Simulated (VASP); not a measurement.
Si3Te:

```
Si Te
1.0
     4.29338    0.00000    0.00000
     0.00000    4.29338    0.00000
     0.00000    0.00000    4.29338
Si Te
3 1
Cartesian
  0.0000 2.1467 2.1467
  2.1467 0.0000 2.1467
  2.1467 2.1467 0.0000
  0.0000 0.0000 0.0000
```

- Program: VASP 6.6.1
- Task: relaxation of cell and atoms
- Functional: r2SCAN
- Potentials or basis: VASP PAW PBE potentials, release 64 (Si, Te)
- Cutoff: 550 eV
- k mesh: 4 × 4 × 4
- Occupations: fermi-dirac, width 0.1 eV
- Spin: no spin polarisation

At the start: pressure -2.1 GPa; volume 19.79 Å³/atom.

Q: Where does the relaxation end?

A: Over 3 steps the energy falls by 5.0 meV/atom and the volume is 19.07 Å³/atom (-3.6 %); space group Pm-3m (No. 221, to 0.1 Å) before and after.

Step by step:
| step | energy change (eV) | largest force (eV/Å) | pressure (GPa) | volume (Å³) |
| --- | --- | --- | --- | --- |
| 1 | 0.0000 | 0.0000 | -2.15 | 79.14 |
| 2 | -0.0199 | 0.0000 | 0.11 | 76.14 |
| 3 | -0.0200 | 0.0000 | -0.01 | 76.27 |

Final structure:
```yaml
crystal:
  lattice:
    - [4.24087, 0.00000, 0.00000]
    - [0.00000, 4.24087, 0.00000]
    - [0.00000, 0.00000, 4.24087]
  atoms:
    - { symbol: Si, position: [0.00000, 0.50000, 0.50000] }
    - { symbol: Si, position: [0.50000, 0.00000, 0.50000] }
    - { symbol: Si, position: [0.50000, 0.50000, 0.00000] }
    - { symbol: Te, position: [0.00000, 0.00000, 0.00000] }
```

Caveat: the k points lie up to 0.37 Å⁻¹ apart in the final cell, too coarse for converged energies and pressures of a metal; the PAW data sets were made with another functional, which shifts forces and pressure a little.

Cost: the r2SCAN cell relaxation behind this (4 atoms in its input) took 6.5 min of wall time on one MPI rank of Intel Xeon 8481C. Launch command: `mpirun -np 1 vasp_std > vasp.out`. The host was shared with other jobs.
